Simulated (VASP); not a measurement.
A run of VASP 6.6.1 is set up as follows.

Contents of INCAR:

```
PREC = Accurate
ENCUT = 500
EDIFF = 1E-7
ISMEAR = 0
SIGMA = 0.02
LREAL = F
LASPH = T
NELM = 120
ALGO = Normal
ISIF = 3
LWAVE = F
LCHARG = F
IBRION = 2
NSW = 70
EDIFFG = -0.005
GGA_COMPAT = F
NELMIN = 4
```

The input KPOINTS:

```
regular mesh
0
Gamma
  10 10 10
```

File POSCAR:

```
PbS
1.0
    0.0000000000      3.0045094981      3.0045094981
    3.0045094981      0.0000000000      3.0045094981
    3.0045094981      3.0045094981      0.0000000000
Pb S
1 1
Direct
    0.0000000000      0.0000000000      0.0000000000
    0.5000000000      0.5000000000      0.5000000000
```

Potentials or basis: VASP PAW LDA potentials, release 64 (Pb_d, S).

Launch:

```console
$ cat potpaw_LDA.64/Pb_d/POTCAR potpaw_LDA.64/S/POTCAR > POTCAR
$ mpirun -np 1 vasp_std > vasp.out
```

Question: Estimate the relaxed volume.

Answer: 24.99 Å³/atom.

Question: Predict the relaxed cell.

Answer: a = 4.134 Å, b = 4.134 Å, c = 4.134 Å, α = 60.00°, β = 60.00°, γ = 60.00°.

Question: Predict the space group after relaxing (to 0.1 Å).

Answer: Fm-3m (No. 225).

Final structure:
```
Pb S
1.0
     0.00000    2.92345    2.92345
     2.92345    0.00000    2.92345
     2.92345    2.92345    0.00000
Pb S
1 1
Cartesian
  0.0000 0.0000 0.0000
  2.9234 2.9234 2.9234
```

 LDA usually gives volumes a few per cent too small.

Run time: the LDA cell relaxation behind this (2 atoms in its input) took 40 s (wall time) on one MPI rank of Intel Xeon 8481C. The host was shared with other jobs, which can slow a run.
